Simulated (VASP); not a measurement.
# BP (R3m) in VASP: further runs

Runs on BP. Level: PBE. Tasks: single point.

Program: VASP 6.6.1. These are calculated values, not measurements. Logs are shortened: lines on timing, memory, paths and dates and some standing lists are left out, and cuts for length are marked.

### Step 1. The cell of the first run

Symmetry: R3m, No. 160, trigonal system. Conventional cell: a = 3.080 Å, b = 3.080 Å, c = 7.918 Å, α = 90.00°, β = 90.00°, γ = 120.00°. B (site symmetry 3m) has 4 P at 1.90 to 1.96 Å within 2.5 Å. P (site symmetry 3m) has 4 B at 1.90 to 1.96 Å within 2.5 Å.

### Step 2. Single point, PBE (epitaxial 111 strain -4.0%)

File INCAR:

```
PREC = Accurate
ENCUT = 520
EDIFF = 1E-7
ISMEAR = -1
SIGMA = 0.02
LREAL = False
LASPH = True
NELM = 100
ALGO = Normal
ISIF = 2
LWAVE = False
LCHARG = False
GGA = PE
NBANDS = 11
```

File KPOINTS:

```
Automatic mesh
0
Gamma
  10 10 10
```

File POSCAR:

```
BP
1.0
    0.0720737005      2.2496567426      2.2496567426
    2.2496567426      0.0720737005      2.2496567426
    2.2496567426      2.2496567426      0.0720737005
B P
1 1
Direct
    0.0014978464      0.0014978464      0.0014978464
    0.2485021536      0.2485021536      0.2485021536
```

Potentials or basis: VASP PAW PBE potentials, release 64 (B, P).

Launch:

```console
$ cat potpaw_PBE.64/B/POTCAR potpaw_PBE.64/P/POTCAR > POTCAR
$ mpirun -np 1 vasp_std > vasp.out
```

OUTCAR:

```text
PREC = Accurate
   ENCUT = 520
   EDIFF = 1E-7
   ISMEAR = -1
   LREAL = False
   LASPH = True
   NELM = 100
   ISIF = 2
   GGA = PE

 ion  position               nearest neighbor table
   1  0.001  0.001  0.001-   2 1.90   2 1.90   2 1.90   2 1.96
   2  0.249  0.249  0.249-   1 1.90   1 1.90   1 1.90   1 1.96

  LATTYP: Found a trigonal (rhomboedric) cell.
 ALAT       =     3.1823113514
 COS(alpha) =     0.5317647389

  Lattice vectors:

 A1 = (   0.0720737005,   2.2496567426,   2.2496567426)
 A2 = (   2.2496567426,   0.0720737005,   2.2496567426)
 A3 = (   2.2496567426,   2.2496567426,   0.0720737005)

Analysis of symmetry for initial positions (statically):
=====================================================================
 Subroutine PRICEL returns:
 Original cell was already a primitive cell.

 Routine SETGRP: Setting up the symmetry group for a
 trigonal (rhombohedral) supercell.

 Subroutine GETGRP returns: Found  6 space group operations
 (whereof  6 operations were pure point group operations)
 out of a pool of 12 trial point group operations.

The static configuration has the point symmetry C_3v.

Analysis of symmetry for dynamics (positions and initial velocities):
=====================================================================
 Subroutine PRICEL returns:
 Original cell was already a primitive cell.

 Routine SETGRP: Setting up the symmetry group for a
 trigonal (rhombohedral) supercell.

 Subroutine GETGRP returns: Found  6 space group operations
 (whereof  6 operations were pure point group operations)
 out of a pool of 12 trial point group operations.

The dynamic configuration has the point symmetry C_3v.

 Subroutine INISYM returns: Found  6 space group operations
 (whereof  6 operations are pure point group operations),
 and found     1 'primitive' translations

----------------------------------------------------------------------------------------

                                     Primitive cell

  volume of cell :      21.6769

  direct lattice vectors                    reciprocal lattice vectors
     0.072073701  2.249656743  2.249656743    -0.233232498  0.225992239  0.225992239
     2.249656743  0.072073701  2.249656743     0.225992239 -0.233232498  0.225992239
     2.249656743  2.249656743  0.072073701     0.225992239  0.225992239 -0.233232498

  length of vectors
     3.182311351  3.182311351  3.182311351     0.395654372  0.395654372  0.395654372

  position of ions in fractional coordinates (direct lattice)
     0.001497846  0.001497846  0.001497846
     0.248502154  0.248502154  0.248502154

  ion indices of the primitive-cell ions
   primitive index   ion index
                 1           1
                 2           2

----------------------------------------------------------------------------------------

 KPOINTS: Automatic mesh

Automatic generation of k-mesh.
 Grid dimensions read from file:
 generate k-points for:   10   10   10

 Generating k-lattice:

  Cartesian coordinates                     Fractional coordinates (reciprocal lattice)
    -0.023323250  0.022599224  0.022599224     0.100000000  0.000000000  0.000000000
     0.022599224 -0.023323250  0.022599224     0.000000000  0.100000000  0.000000000
     0.022599224  0.022599224 -0.023323250     0.000000000  0.000000000  0.100000000

  Length of vectors
     0.039565437  0.039565437  0.039565437

  Shift w.r.t. Gamma in fractional coordinates (k-lattice)
     0.000000000  0.000000000  0.000000000

 Subroutine IBZKPT returns following result:
 ===========================================

 Found    116 irreducible k-points:

 Following reciprocal coordinates:
            Coordinates               Weight
  0.000000  0.000000  0.000000      1.000000
  0.100000 -0.000000 -0.000000      6.000000
  0.200000 -0.000000 -0.000000      6.000000
  0.300000 -0.000000 -0.000000      6.000000
  0.400000 -0.000000 -0.000000      6.000000
  0.500000 -0.000000 -0.000000      3.000000
[... 16 lines left out ...]
  0.300000  0.300000 -0.000000      6.000000
  0.400000  0.300000 -0.000000     12.000000
 [... further k-points ...]
   k-points           NKPTS =    116   k-points in BZ     NKDIM =    116   number of bands    NBANDS=     11
   number of dos      NEDOS =    301   number of ions     NIONS =      2
   total plane-waves  NPLWV =  13824
   dimension x,y,z NGX =    24 NGY =   24 NGZ =   24
   dimension x,y,z NGXF=    48 NGYF=   48 NGZF=   48
   ions per type =               1   1
   NGX,Y,Z   is equivalent  to a cutoff of  12.54, 12.54, 12.54 a.u.
   NGXF,Y,Z  is equivalent  to a cutoff of  25.08, 25.08, 25.08 a.u.
 SYSTEM =  unknown system
   PREC   = accura    normal or accurate (medium, high low for compatibility)
   ISTART =      0    job   : 0-new  1-cont  2-samecut
   ICHARG =      2    charge: 1-file 2-atom 10-const
   ISPIN  =      1    spin polarized calculation?
   LNONCOLLINEAR =      F non collinear calculations
   LSORBIT =      F    spin-orbit coupling
   LASPH  =      T    aspherical Exc in radial PAW
   ENCUT  =  520.0 eV  38.22 Ry    6.18 a.u.   5.92  5.92  5.92*2*pi/ulx,y,z
   NELM   =    100;   NELMIN=  2; NELMDL= -5     # of ELM steps
   EDIFF  = 0.1E-06   stopping-criterion for ELM
   LREAL  =      F    real-space projection
   EDIFFG = 0.1E-05   stopping-criterion for IOM
   NSW    =      0    number of steps for IOM
   IBRION =     -1    ionic relax: 0-MD 1-quasi-New 2-CG
   NFREE  =      0    steps in history (QN), initial steepest desc. (CG)
   ISIF   =      2    stress and relaxation
   ISYM   =      2    0-nonsym 1-usesym 2-fastsym
   POTIM  = 0.5000    time-step for ionic-motion
   TEBEG  =    0.0;   TEEND  =   0.0 temperature during run
   PSTRESS=    0.0 pullay stress
   NELECT =       8.0000    total number of electrons
   NUPDOWN=      -1.0000    fix difference up-down
   EMIN   =  10.00;   EMAX   =-10.00  energy-range for DOS
   EFERMI =   0.00;   METHOD = LEGACY
   ISMEAR =    -1;   SIGMA  =   0.02  broadening in eV -4-tet -1-fermi 0-gaus
   EFERMI_NEDOS =   21; number of points for ismear=-14 and -15
   IALGO  =     38    algorithm
   IMIX   =      4    mixing-type and parameters
     AMIX     =   0.40;   BMIX     =  1.00
     AMIX_MAG =   1.60;   BMIX_MAG =  1.00
  volume/ion in A,a.u.               =      10.84        73.14
  Fermi-wavevector in a.u.,A,eV,Ry     =   1.174282  2.219071 18.761588  1.378938
  Thomas-Fermi vector in A             =   2.310681
   LORBIT       =      0    0 simple, 1 ext, 2 COOP (PROOUT), +10 PAW based schemes
   GGA     = PE    functional components
   LHFCALC =     F    Hartree Fock is set to
   AEXX    =    0.0000 exact exchange contribution
   IVDW    =     0    specifies the selected vdW correction
   LEPSILON=     F    determine dielectric tensor
   LRPA    =     F    only Hartree local field effects (RPA)
 non-spin polarized calculation
  energy-cutoff  :      520.00
  volume of cell :       21.68
 maximum number of plane-waves:       599
   NGX = 11   NGY = 11   NGZ = 11

 number of electron       8.0000000 magnetization

 Free energy of the ion-electron system (eV)
  ---------------------------------------------------
  ext. energy  EPLUGINS =         0.00000000
  ---------------------------------------------------
  free energy    TOTEN  =       -12.80421967 eV

  energy without entropy =      -12.80421967  energy(sigma->0) =      -12.80421967

 E-fermi :   8.9055     XC(G=0): -11.2337

 val. band max:        8.5298477856   @ k =   0.0000   0.0000   0.0000
 cond. band min:       9.3141173712   @ k =   0.5000   0.5000  -0.0000
 fundamental gap:      0.7842695856
 Fermi energy:         8.9054750021

 k-point     1 :       0.0000    0.0000    0.0000
  band No.  band energies     occupation
      1      -7.8055      2.00000
      2       7.9696      2.00000
      3       8.5298      2.00000
      4       8.5298      2.00000
      5      11.2143      0.00000
      6      12.1587      0.00000
      7      12.1587      0.00000
      8      16.9997      0.00000
      9      20.4452      0.00000
     10      20.7126      0.00000
     11      20.7126      0.00000

 k-point     2 :       0.1000   -0.0000   -0.0000
  band No.  band energies     occupation
      1      -7.6089      2.00000
      2       7.1408      2.00000
      3       7.7242      2.00000
      4       8.1846      2.00000
      5      11.6927      0.00000
      6      12.5180      0.00000
      7      12.6069      0.00000
      8      17.4538      0.00000
      9      19.8170      0.00000
     10      20.0366      0.00000
     11      21.1123      0.00000

 k-point     3 :       0.2000   -0.0000   -0.0000
  band No.  band energies     occupation
      1      -7.0250      2.00000
      2       4.7023      2.00000
      3       7.1377      2.00000
      4       7.5372      2.00000
      5      12.3695      0.00000
      6      12.8487      0.00000
      7      13.3287      0.00000
      8      18.2139      0.00000
      9      19.1072      0.00000
     10      19.5511      0.00000
     11      21.9430      0.00000

 k-point     4 :       0.3000   -0.0000   -0.0000
  band No.  band energies     occupation
      1      -6.0795      2.00000
      2       2.1743      2.00000
      3       6.6605      2.00000
      4       6.9735      2.00000
      5      12.4093      0.00000
      6      13.0988      0.00000
      7      13.5315      0.00000
      8      18.5921      0.00000
      9      19.6279      0.00000
     10      20.4279      0.00000
     11      22.4063      0.00000
[... 239 lines left out ...]
 k-point    22 :      -0.2000    0.2000    0.0000
  band No.  band energies     occupation
      1      -5.7366      2.00000
      2       2.9417      2.00000
      3       3.9797      2.00000
      4       6.8897      2.00000
      5      12.7771      0.00000
      6      13.5905      0.00000
      7      14.8428      0.00000
      8      17.0571      0.00000
      9      17.6526      0.00000
     10      22.9671      0.00000
     11      25.6645      0.00000

 k-point    23 :       0.3000    0.3000   -0.0000
  band No.  band energies     occupation
      1      -5.5503      2.00000
      2       3.4410      2.00000
      3       4.6289      2.00000
      4       5.1914      2.00000
      5       9.7933      0.00000
      6      12.2577      0.00000
      7      17.5567      0.00000
      8      17.7114      0.00000
      9      22.4601      0.00000
     10      23.1004      0.00000
     11      25.8809      0.00000

 k-point    24 :       0.4000    0.3000   -0.0000
  band No.  band energies     occupation
      1      -4.6553      2.00000
      2       2.0856      2.00000
      3       4.1875      2.00000
      4       4.3246      2.00000
      5       9.9324      0.00000
      6      12.1921      0.00000
      7      18.0648      0.00000
      8      18.5253      0.00000
      9      23.0673      0.00000
     10      24.2060      0.00000
     11      26.3436      0.00000

 [... further k-points ...]
[... 5 lines left out ...]
  --------------------------------------------------------------------------------------
  -------------------------------------------------------------------------------------
  Total        2.0813371      2.0813371      2.0813371     -0.9443123     -0.9443123     -0.9443123
  in kB      153.8351385    153.8351385    153.8351385    -69.7957131    -69.7957131    -69.7957131
  external PRESSURE =     153.8351385 kB  Pullay stress =       0.0000000 kB

 VOLUME and BASIS-vectors are now :
 -----------------------------------------------------------------------------
  energy-cutoff  :      520.00
  volume of cell :       21.68
      direct lattice vectors                 reciprocal lattice vectors
     0.072073701  2.249656743  2.249656743    -0.233232498  0.225992239  0.225992239
     2.249656743  0.072073701  2.249656743     0.225992239 -0.233232498  0.225992239
     2.249656743  2.249656743  0.072073701     0.225992239  0.225992239 -0.233232498

 POSITION                                       TOTAL-FORCE (eV/Angst)
 -----------------------------------------------------------------------------------
      0.00685      0.00685      0.00685         0.019231      0.019231      0.019231
      1.13600      1.13600      1.13600        -0.019231     -0.019231     -0.019231
 -----------------------------------------------------------------------------------
    total drift:                                0.000016      0.000016      0.000016

  FREE ENERGIE OF THE ION-ELECTRON SYSTEM (eV)
  ---------------------------------------------------
  free  energy   TOTEN  =       -12.8042196726 eV

  energy  without entropy=      -12.8042196726  energy(sigma->0) =      -12.80421967
```

Run time: 30 s. Hardware: 1 thread of Intel Xeon 8259CL, shared host; peak memory 0.15 GiB.

What came out:

- Free energy: -12.8042 eV
- Pressure: 15.4 GPa
- Largest force: 0.033 eV/Å
- Band gap on the k mesh: 0.78 eV, indirect (least direct gap 2.68 eV)

Forces in eV/Å, atoms in the order of the input:
```
B    0.019  0.019  0.019
P   -0.019 -0.019 -0.019
```

Stress tensor (GPa, compression positive):
```
15.38 -6.98 -6.98
-6.98 15.38 -6.98
-6.98 -6.98 15.38
```

Levels at points of the mesh, in eV from the valence-band top:
| k point | band 1 | band 2 | band 3 | band 4 | band 5 | band 6 | band 7 | band 8 | band 9 |
| --- | --- | --- | --- | --- | --- | --- | --- | --- | --- |
| (0.00, 0.00, 0.00) | -16.34 | -0.56 | 0.00 | 0.00 | 2.68 | 3.63 | 3.63 | 8.47 | 11.92 |
| (0.50, 0.00, 0.00) | -12.57 | -9.75 | -2.26 | -2.03 | 3.70 | 4.37 | 4.71 | 10.06 | 14.01 |
| (0.50, 0.50, 0.00) | -11.07 | -9.16 | -4.84 | -4.27 | 0.78 | 1.62 | 12.44 | 12.64 | 16.09 |
| (0.50, 0.50, 0.50) | -13.12 | -9.84 | -1.65 | -1.65 | 4.76 | 4.89 | 4.89 | 10.57 | 14.69 |

Caveat: the cell differs from its parent crystal (epitaxial 111 strain -4.0%). A k mesh can miss the band edges.

(Continued in part 2 of 2.)
